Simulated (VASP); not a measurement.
# Ni (P6_3/mmc) in VASP: further runs, part 2 of 2

VASP 6.6.1. Earlier steps stand in the parts before.

### 3 Single point, RPBE (volume scaled by 1.04)

Input file INCAR:

```
SYSTEM = Ni
  ALGO = Normal
  EDIFF = 1E-6
  ENCUT = 520
  GGA = RP
  ISIF = 2
  ISMEAR = -1
  LASPH = .TRUE.
  LCHARG = .FALSE.
  LREAL = .FALSE.
  LWAVE = .FALSE.
  NBANDS = 17
  NELM = 60
  PREC = Accurate
  SIGMA = 0.1
```

Input file KPOINTS:

```
k-points
0
G
  16 16 9
  0 0 0
```

Input file POSCAR:

```
Ni
1.0
    2.5395968404      0.0000000000      0.0000000000
   -1.2697984202      2.1993553792      0.0000000000
    0.0000000000      0.0000000000      4.1745959768
Ni
2
Direct
    0.3333333333      0.6666666667      0.2500000000
    0.6666666667      0.3333333333      0.7500000000
```

Potentials or basis: VASP PAW PBE potentials, release 64 (Ni).

Command:

```bash
$ cat potpaw_PBE.64/Ni/POTCAR > POTCAR
$ mpirun -np 1 vasp_std > vasp.out
```

OUTCAR:

```text
SYSTEM = Ni
   EDIFF = 1E-6
   ENCUT = 520
   GGA = RP
   ISIF = 2
   ISMEAR = -1
   LASPH = .TRUE.
   LREAL = .FALSE.
   NELM = 60
   PREC = Accurate

 ion  position               nearest neighbor table
   1  0.333  0.667  0.250-   2 2.55   2 2.55   2 2.55   2 2.55   2 2.55   2 2.55
   2  0.667  0.333  0.750-   1 2.55   1 2.55   1 2.55   1 2.55   1 2.55   1 2.55

  LATTYP: Found a hexagonal cell.
 ALAT       =     2.5395968404
 C/A-ratio  =     1.6438026345

  Lattice vectors:

 A1 = (   2.5395968404,   0.0000000000,   0.0000000000)
 A2 = (  -1.2697984202,   2.1993553792,   0.0000000000)
 A3 = (   0.0000000000,   0.0000000000,   4.1745959768)

Analysis of symmetry for initial positions (statically):
=====================================================================
 Subroutine PRICEL returns:
 Original cell was already a primitive cell.

 Routine SETGRP: Setting up the symmetry group for a
 hexagonal supercell.

 Subroutine GETGRP returns: Found 24 space group operations
 (whereof 12 operations were pure point group operations)
 out of a pool of 24 trial point group operations.

The static configuration has the point symmetry D_3d.
 The point group associated with its full space group is D_6h.

Analysis of symmetry for dynamics (positions and initial velocities):
=====================================================================
 Subroutine PRICEL returns:
 Original cell was already a primitive cell.

 Routine SETGRP: Setting up the symmetry group for a
 hexagonal supercell.

 Subroutine GETGRP returns: Found 24 space group operations
 (whereof 12 operations were pure point group operations)
 out of a pool of 24 trial point group operations.

The dynamic configuration has the point symmetry D_3d.
 The point group associated with its full space group is D_6h.

 Subroutine INISYM returns: Found 24 space group operations
 (whereof 12 operations are pure point group operations),
 and found     1 'primitive' translations

----------------------------------------------------------------------------------------
[... 107 lines left out ...]
   EFERMI =   0.00;   METHOD = LEGACY
   ISMEAR =    -1;   SIGMA  =   0.10  broadening in eV -4-tet -1-fermi 0-gaus
   EFERMI_NEDOS =   21; number of points for ismear=-14 and -15
   IALGO  =     38    algorithm
   IMIX   =      4    mixing-type and parameters
     AMIX     =   0.40;   BMIX     =  1.00
     AMIX_MAG =   1.60;   BMIX_MAG =  1.00
  volume/ion in A,a.u.               =      11.66        78.68
  Fermi-wavevector in a.u.,A,eV,Ry     =   1.555464  2.939401 32.918862  2.419468
  Thomas-Fermi vector in A             =   2.659401
   LORBIT       =      0    0 simple, 1 ext, 2 COOP (PROOUT), +10 PAW based schemes
   GGA     = RP    functional components
   LHFCALC =     F    Hartree Fock is set to
   AEXX    =    0.0000 exact exchange contribution
   IVDW    =     0    specifies the selected vdW correction
   LEPSILON=     F    determine dielectric tensor
   LRPA    =     F    only Hartree local field effects (RPA)
 non-spin polarized calculation
  energy-cutoff  :      520.00
  volume of cell :       23.32
 maximum number of plane-waves:       646
 NGX is ok and might be reduce to    20
   NGX =  9   NGY =  9   NGZ = 15

 number of electron      20.0000006 magnetization

 Free energy of the ion-electron system (eV)
  ---------------------------------------------------
  ext. energy  EPLUGINS =         0.00000000
  ---------------------------------------------------
  free energy    TOTEN  =        -9.82952616 eV

  energy without entropy =       -9.62996620  energy(sigma->0) =       -9.72974618

 E-fermi :   8.4309     XC(G=0): -12.7232

 val. band max:        8.4299121461   @ k =   0.4375   0.0000   0.3333
 cond. band min:       8.4312676082   @ k =   0.5000  -0.0000   0.3333
 fundamental gap:      0.0013554621
 Fermi energy:         8.4308649803

 k-point     1 :       0.0000    0.0000    0.0000
  band No.  band energies     occupation
      1       0.0314      2.00000
      2       4.3531      2.00000
      3       6.7151      2.00000
      4       6.7931      2.00000
      5       6.7931      2.00000
      6       7.0372      2.00000
[... 457 lines left out ...]
      4       5.7818      2.00000
      5       6.5724      2.00000
      6       6.9157      2.00000
[... 9 lines left out ...]
     16      24.9846      0.00000
     17      25.9950      0.00000

 [... further k-points ...]
[... 5 lines left out ...]
  --------------------------------------------------------------------------------------
  -------------------------------------------------------------------------------------
  Total       -0.8658992     -0.8658992     -0.8869416      0.0000000      0.0000000      0.0000000
  in kB      -59.4981228    -59.4981228    -60.9440005      0.0000000      0.0000000      0.0000000
  external PRESSURE =     -59.9800820 kB  Pullay stress =       0.0000000 kB

 VOLUME and BASIS-vectors are now :
 -----------------------------------------------------------------------------
  energy-cutoff  :      520.00
  volume of cell :       23.32
      direct lattice vectors                 reciprocal lattice vectors
     2.539596840  0.000000000  0.000000000     0.393763287  0.227339340  0.000000000
    -1.269798420  2.199355379  0.000000000     0.000000000  0.454678680  0.000000000
     0.000000000  0.000000000  4.174595977     0.000000000  0.000000000  0.239544139

 POSITION                                       TOTAL-FORCE (eV/Angst)
 -----------------------------------------------------------------------------------
     -0.00000      1.46624      1.04365         0.000000     -0.000000      0.000000
      1.26980      0.73312      3.13095        -0.000000      0.000000      0.000000
 -----------------------------------------------------------------------------------
    total drift:                               -0.000000      0.000000     -0.000000

  FREE ENERGIE OF THE ION-ELECTRON SYSTEM (eV)
  ---------------------------------------------------
  free  energy   TOTEN  =        -9.8295261649 eV

  energy  without entropy=       -9.6299661989  energy(sigma->0) =       -9.72974618
```

Run time: 23 s. Hardware: 1 thread of AMD EPYC 9R45 (Zen 5), shared host; peak memory 0.14 GiB.

What came out:

- Free energy: -9.8295 eV
- Pressure: -6.0 GPa
- Band gap on the k mesh: zero (band 10 reaches 8.50 eV, above the bottom of band 11 at 8.06 eV)

Stress tensor (GPa, compression positive):
```
-5.95  0.00  0.00
 0.00 -5.95  0.00
 0.00  0.00 -6.09
```

Caveat: the cell differs from its parent crystal (volume scaled by 1.04); the PAW data sets were made with another functional, which shifts forces and pressure a little; the run has no spin polarisation. Spin polarisation is off, so any magnetic state and its effect on volume and gap are missing.

### 4 Single point, RPBE (volume scaled by 1.08)

Input file INCAR:

```
SYSTEM = Ni
ALGO     = Normal         ! electronic algorithm
EDIFF    = 1E-6           ! SCF threshold, eV
ENCUT    = 520            ! plane-wave cutoff, eV
GGA      = RP             ! functional
ISIF     = 2              ! what is computed and relaxed
ISMEAR   = -1             ! smearing method
LASPH    = .True.         ! aspherical terms in the spheres
LCHARG   = .True.         ! write CHGCAR
LELF     = .True.         ! ELF
LREAL    = .False.        ! projectors in reciprocal space
LVHAR    = .True.       
LWAVE    = .False.        ! write WAVECAR
NBANDS   = 17             ! bands
NELM     = 80             ! most SCF steps
PREC     = Accurate       ! precision mode
SIGMA    = 0.1            ! smearing width, eV
```

Input file KPOINTS:

```
k-points
0
Gamma
  16 16 9
  0 0 0
```

Input file POSCAR:

```
Ni
1.0
    2.5717470489      0.0000000000      0.0000000000
   -1.2858735244      2.2271982764      0.0000000000
    0.0000000000      0.0000000000      4.2274445742
Ni
2
Direct
    0.3333333333      0.6666666667      0.2500000000
    0.6666666667      0.3333333333      0.7500000000
```

Command:

```bash
$ cat potpaw_PBE.64/Ni/POTCAR > POTCAR
$ mpirun -np 1 vasp_std > vasp.out
```

It took 23 s on 1 thread of AMD EPYC 9R45 (Zen 5), shared host; peak memory 0.14 GiB.

It converged, with:

```
Free energy            : -9.7812 eV
Pressure               : -11.0 GPa
Band gap on the k mesh : zero (band 10 reaches 8.00 eV, above the bottom of band 11 at 7.59 eV)
```

Stress tensor (GPa, compression positive):
```
-10.91   0.00   0.00
  0.00 -10.91   0.00
  0.00   0.00 -11.07
```

Levels at points of the mesh, in eV from the Fermi level:
```
           k point  band 6  band 7  band 8  band 9  band 10  band 11  band 12  band 13  band 14  band 15
(0.00, 0.00, 0.00)   -1.32   -1.32   -0.97   -0.97    -0.16    -0.16    -0.04     5.26    21.75    22.97
(0.50, 0.00, 0.00)   -1.56   -1.30   -0.05   -0.01     0.05     1.43     3.05     8.88     9.28    11.77
```

Caveat: the cell differs from its parent crystal (volume scaled by 1.08); the PAW data sets were made with another functional, which shifts forces and pressure a little; the run has no spin polarisation.

### 5 Single point, RPBE (volume scaled by 1.12)

Input file INCAR:

```
ALGO     = Normal         # electronic algorithm
EDIFF    = 1E-6           # SCF threshold, eV
ENCUT    = 520            # plane-wave cutoff, eV
GGA      = RP             # functional
ISIF     = 2              # what is computed and relaxed
ISMEAR   = -1             # smearing method
LASPH    = True           # aspherical terms in the spheres
LCHARG   = False          # write CHGCAR
LREAL    = False          # projectors in reciprocal space
LWAVE    = False          # write WAVECAR
NBANDS   = 17             # bands
NELM     = 80             # most SCF steps
PREC     = Accurate       # precision mode
SIGMA    = 0.1            # smearing width, eV
```

Input file KPOINTS:

```
k-points
0
Gamma
  16 16 9
```

Input file POSCAR:

```
Ni
1.0
    2.6031129090      0.0000000000      0.0000000000
   -1.3015564545      2.2543619081      0.0000000000
    0.0000000000      0.0000000000      4.2790038577
Ni
2
Direct
    0.3333333333      0.6666666667      0.2500000000
    0.6666666667      0.3333333333      0.7500000000
```

Command:

```bash
$ cat potpaw_PBE.64/Ni/POTCAR > POTCAR
$ mpirun -np 1 vasp_std > vasp.out
```

It took 22 s on 1 thread of AMD EPYC 9R45 (Zen 5), shared host; peak memory 0.14 GiB.

Results (log left out):

| Item | Value |
| --- | --- |
| Free energy | -9.7081 eV |
| Pressure | -14.9 GPa |
| Band gap on the k mesh | zero (band 10 reaches 7.55 eV, above the bottom of band 11 at 7.15 eV) |

Stress tensor (GPa, compression positive):
```
-14.81   0.00   0.00
  0.00 -14.81   0.00
  0.00   0.00 -14.97
```

Levels at points of the mesh, in eV from the Fermi level:
```tsv
k point	band 6	band 7	band 8	band 9	band 10	band 11	band 12	band 13	band 14	band 15
(0.00, 0.00, 0.00)	-1.26	-1.26	-0.92	-0.92	-0.15	-0.15	0.02	5.04	21.44	22.39
(0.50, 0.00, 0.00)	-1.48	-1.23	-0.05	-0.01	0.05	1.39	2.93	8.67	9.02	11.51
```

Caveat: the cell differs from its parent crystal (volume scaled by 1.12); the PAW data sets were made with another functional, which shifts forces and pressure a little; the run has no spin polarisation. Spin polarisation is off, so any magnetic state and its effect on volume and gap are missing.

### 6 Relaxation of cell and atoms, RPBE

This run uses another cell than the first one, of 10.94 Å³/atom, 0.976 times its volume.

Input file INCAR:

```
ALGO     = Normal         # electronic algorithm
EDIFF    = 1E-7           # SCF threshold, eV
EDIFFG   = -0.01          # ionic threshold
ENCUT    = 600            # plane-wave cutoff, eV
GGA      = RP             # functional
IBRION   = 2              # ionic algorithm
ISIF     = 3              # what is computed and relaxed
ISMEAR   = -1             # smearing method
LASPH    = True           # aspherical terms in the spheres
LCHARG   = False          # write CHGCAR
LREAL    = False          # projectors in reciprocal space
LWAVE    = False          # write WAVECAR
NELM     = 80             # most SCF steps
NSW      = 80             # ionic steps
PREC     = Accurate       # precision mode
SIGMA    = 0.1            # smearing width, eV
```

Input file KPOINTS:

```
k-points
0
Gamma
  14 14 8
```

Input file POSCAR:

```
Ni
1.0
    2.4917559660      0.0000000000      0.0000000000
   -1.2458779830      2.1579239666      0.0000000000
    0.0000000000      0.0000000000      4.0690374925
Ni
2
Direct
    0.3333333333      0.6666666667      0.2500000000
    0.6666666667      0.3333333333      0.7500000000
```

Potentials or basis: VASP PAW PBE potentials, release 64 (Ni).

Command:

```bash
$ cat potpaw_PBE.64/Ni/POTCAR > POTCAR
$ mpirun -np 1 vasp_std > vasp.out
```

It took 86 s on 1 thread of AMD EPYC 9R45 (Zen 5), shared host; peak memory 0.14 GiB.

The run converged. Its results:

```
Free energy                            : -9.8459 eV
Relaxed volume                         : 11.23 Å³/atom
Relaxed cell                           : a = 2.508 Å, b = 2.508 Å, c = 4.122 Å, α = 90.00°, β = 90.00°, γ = 120.00°
Space group after relaxing (to 0.05 Å) : P6_3/mmc (No. 194)
Energy gained by relaxing              : 4.3 meV/atom
Ionic steps                            : 6
Pressure after relaxing                : -0.1 GPa
Band gap on the k mesh                 : zero (band 10 reaches 9.01 eV, above the bottom of band 11 at 8.50 eV)
```

The path:
| step | energy change (eV) | largest force (eV/Å) | pressure (GPa) | volume (Å³) |
| --- | --- | --- | --- | --- |
| 1 | 0.0000 | 0.0000 | 4.80 | 21.88 |
| 2 | -0.0029 | 0.0000 | -3.59 | 22.93 |
| 3 | -0.0085 | 0.0000 | -0.03 | 22.45 |
| 4 | -0.0085 | 0.0000 | -0.13 | 22.46 |
| 5 | -0.0086 | 0.0000 | -0.11 | 22.46 |
| 6 | -0.0086 | 0.0000 | -0.05 | 22.46 |

Final structure:
```
CELL_PARAMETERS angstrom
2.50821 0.00000 0.00000
-1.25410 2.17217 0.00000
0.00000 0.00000 4.12156
ATOMIC_POSITIONS crystal
Ni 0.33333 0.66667 0.25000
Ni 0.66667 0.33333 0.75000
```

Levels at points of the mesh, in eV from the Fermi level:
```csv
k point,band 7,band 8,band 9,band 10,band 11,band 12,band 13,band 14
"(0.00, 0.00, 0.00)",-1.47,-1.07,-1.07,-0.19,-0.17,-0.17,5.75,22.40
"(0.50, 0.00, 0.00)",-1.45,-0.04,0.00,0.07,1.52,3.29,9.33,9.84
"(0.00, 0.00, 0.50)",-1.77,-1.77,-0.44,-0.44,-0.44,-0.44,14.18,14.18
"(0.50, 0.00, 0.50)",-0.47,-0.47,0.03,0.03,1.67,1.67,6.90,6.90
```

Caveat: the PAW data sets were made with another functional, which shifts forces and pressure a little; the run has no spin polarisation. Spin polarisation is off, so any magnetic state and its effect on volume and gap are missing.

### 7 The runs side by side

| task | cell | k mesh | cutoff (eV) | gap on the mesh (eV) | pressure (GPa) |
| --- | --- | --- | --- | --- | --- |
| single point | a = 2.507, b = 2.507, c = 4.120 Å, angles 90.0, 90.0, 120.0°, 2 atoms | 16 × 16 × 9 | 520 | none | 0.3 |
| single point | a = 2.540, b = 2.540, c = 4.175 Å, angles 90.0, 90.0, 120.0°, 2 atoms | 16 × 16 × 9 | 520 | none | -6.0 |
| single point | a = 2.572, b = 2.572, c = 4.227 Å, angles 90.0, 90.0, 120.0°, 2 atoms | 16 × 16 × 9 | 520 | none | -11.0 |
| single point | a = 2.603, b = 2.603, c = 4.279 Å, angles 90.0, 90.0, 120.0°, 2 atoms | 16 × 16 × 9 | 520 | none | -14.9 |
| relaxation of cell and atoms | relaxed from a = 2.492, b = 2.492, c = 4.069 Å, angles 90.0, 90.0, 120.0°, 2 atoms | 14 × 14 × 8 | 600 | none | -0.1 |

Alike in all rows: level RPBE; potentials or basis VASP PAW PBE potentials, release 64 (Ni); no spin polarisation; smearing fermi-dirac 0.1 eV.

Caveats: the PAW data sets were made with another functional, which shifts forces and pressure a little; the run has no spin polarisation.

Total energies depend on the potentials used, so only differences within one code and one set of settings carry meaning.
